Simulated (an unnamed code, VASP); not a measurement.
One calculation of CoSi, two programs

```
CELL_PARAMETERS angstrom
4.29792 0.00000 0.00000
0.00000 4.29792 0.00000
0.00000 0.00000 4.43085
ATOMIC_POSITIONS crystal
Co 0.14502 0.14502 0.14502
Co 0.35498 0.85498 0.64502
Co 0.64502 0.35498 0.85498
Co 0.85498 0.64502 0.35498
Si 0.84316 0.84316 0.84316
Si 0.65684 0.15684 0.34316
Si 0.34316 0.65684 0.15684
Si 0.15684 0.34316 0.65684
```

Change from the starting cell: strain -0.030 along x and y, +0.000 along z, atoms carried along.

Alike in both runs: task single point; functional PBE; k mesh 10 × 10 × 10; occupations gaussian, width 0.15 eV; no spin polarisation.

|  | VASP | unnamed code |
| --- | --- | --- |
| version | VASP 6.6.1 | unnamed code |
| potentials or method | VASP PAW PBE potentials, release 64 (Co, Si) | scalar-relativistic, plane waves, PAW |
| plane-wave cutoff (eV) | 520 | 420 |
| valence electrons in the cell | 52 | 84 |

```csv
,VASP,unnamed code,unnamed code less VASP
gap on the k mesh at the Fermi level (eV),none,none,-
pressure (GPa),15.5,16.0,+0.46
"traceless stress, the component that is largest in VASP (GPa)",-5.67,-5.64,+0.035
rms of the force components (eV/Å),0.080,0.078,-0.0019
```

Atom by atom the forces differ by 0.003 eV/Å (rms over components). A gap of «none» marks a metal or a gap that the smearing closes. With one functional, cell and mesh, what is left measures potentials, basis and numerics. VASP's potentials hold 52 valence electrons a cell and the unnamed code's 84, so a difference there can come from the potentials and not from the codes.

Time and hardware:

- unnamed code: 32 s of wall time on 2 threads of an Intel Xeon at 2.7 GHz, started by `dft run input.yaml --threads 2 --pin off --max-ram 5120MiB --backend cpu --events-out ev --progress --plain --runs-dir out`.

Each run was timed once on a shared host, so it is rough. A run may also have computed things that aren't shown. The unnamed code was a development build. These times show the scale of the cost.
